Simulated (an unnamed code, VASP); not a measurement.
## In3F in VASP and in the unnamed code

```
In F
1.0
     3.37356    1.94773    5.50548
    -3.37356    1.94773    5.50548
     0.00000   -3.89545    5.50548
In F
6 2
Direct
  0.72658 0.25000 0.77342
  0.25000 0.77342 0.72658
  0.77342 0.72658 0.25000
  0.27342 0.75000 0.22658
  0.75000 0.22658 0.27342
  0.22658 0.27342 0.75000
  0.50000 0.50000 0.50000
  0.00000 0.00000 0.00000
```

Change from the starting cell: species swapped into the ScF3 type (R-3c, No. 167).

Alike in both runs: task relaxation of cell and atoms; functional PBE; k mesh 3 × 3 × 3; occupations gaussian, width 0.1 eV; no spin polarisation.

```csv
,VASP,unnamed code
version,VASP 6.6.1,unnamed code
potentials or method,"VASP PAW PBE potentials, release 64 (In_d, F)","scalar-relativistic, plane waves, PAW"
plane-wave cutoff (eV),600,420
valence electrons in the cell,92,92
```

VASP gave:

* gap on the k mesh at the Fermi level, each at its own relaxed structure (eV): none
* relaxed volume (Å³/atom): 23.94
* relaxed length of the cell vector where the two differ most in proportion (Å): 6.103

Task: Estimate the unnamed code's values.

Result: gap on the k mesh at the Fermi level, each at its own relaxed structure (eV): none; relaxed volume (Å³/atom): 23.89; relaxed length of the cell vector where the two differ most in proportion (Å): 6.102.

A gap of «none» marks a metal or a gap that the smearing closes.

The k mesh is coarse, so the values compare programs but aren't converged.

Cost of the runs:

- unnamed code: 81 s of wall time on 1 thread of an Arm Neoverse V1, started by `dft run input.yaml --threads 1 --pin off --max-ram 2560MiB --backend cpu --events-out ev --progress --plain --runs-dir out`.

Each run was timed once on a host shared with other jobs, which can slow it. The unnamed code's time covers its whole relaxation, of 14 steps. The unnamed code was a development build.
